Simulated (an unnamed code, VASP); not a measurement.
# SiSnTeSe3 in VASP and in the unnamed code

```
Si Sn Te Se
1.0
     7.29101    0.00000    0.00000
    -3.64551    6.31420    0.00000
     0.00000    0.00000    5.09863
Si Sn Te Se
1 1 1 3
Cartesian
  0.0000 0.0000 0.0000
  0.0000 4.2095 2.5493
  0.0000 0.0000 2.5493
  2.2153 2.9304 2.5493
  3.6455 0.4533 2.5493
  5.0757 2.9304 2.5493
```

Alike in both runs: functional PBE; k mesh 3 × 3 × 4; occupations gaussian, width 0.1 eV; no spin polarisation.

The unnamed code relaxed the structure, and its values are those at the end. VASP's run is a single point on that final structure, the one shown.

|  | VASP | unnamed code |
| --- | --- | --- |
| version | VASP 6.6.1 | unnamed code |
| potentials or method | VASP PAW PBE potentials, release 64 (Si, Sn_d, Te, Se) | scalar-relativistic, plane waves, PAW |
| plane-wave cutoff (eV) | 520 | 420 |
| valence electrons in the cell | 42 | 82 |

```tsv
	VASP	unnamed code	unnamed code less VASP
gap on the k mesh at the Fermi level (eV)	none	none	-
pressure (GPa)	0.1	0.1	-0.02
```

A gap of «none» marks a metal or a gap that the smearing closes. VASP's potentials hold 42 valence electrons a cell and the unnamed code's 82, so a difference there can come from the potentials and not from the codes.

Spin-orbit coupling is off throughout.

Run times:

|  | VASP | unnamed code |
| --- | --- | --- |
| wall time | not given | 96 s |
| run on | 1 core | 1 thread |
| processor | virtual AMD Turin | Arm Neoverse V1 |
| launch command | `mpirun -np 1 vasp_std > vasp.out` | `dft run input.yaml --threads 1 --pin off --max-ram 2560MiB --backend cpu --events-out ev --progress --plain --runs-dir out` |

Each run was timed once on a shared host, so it is rough. The unnamed code's time covers its whole relaxation, of 9 steps. The unnamed code was a development build. These times show the scale of the cost.
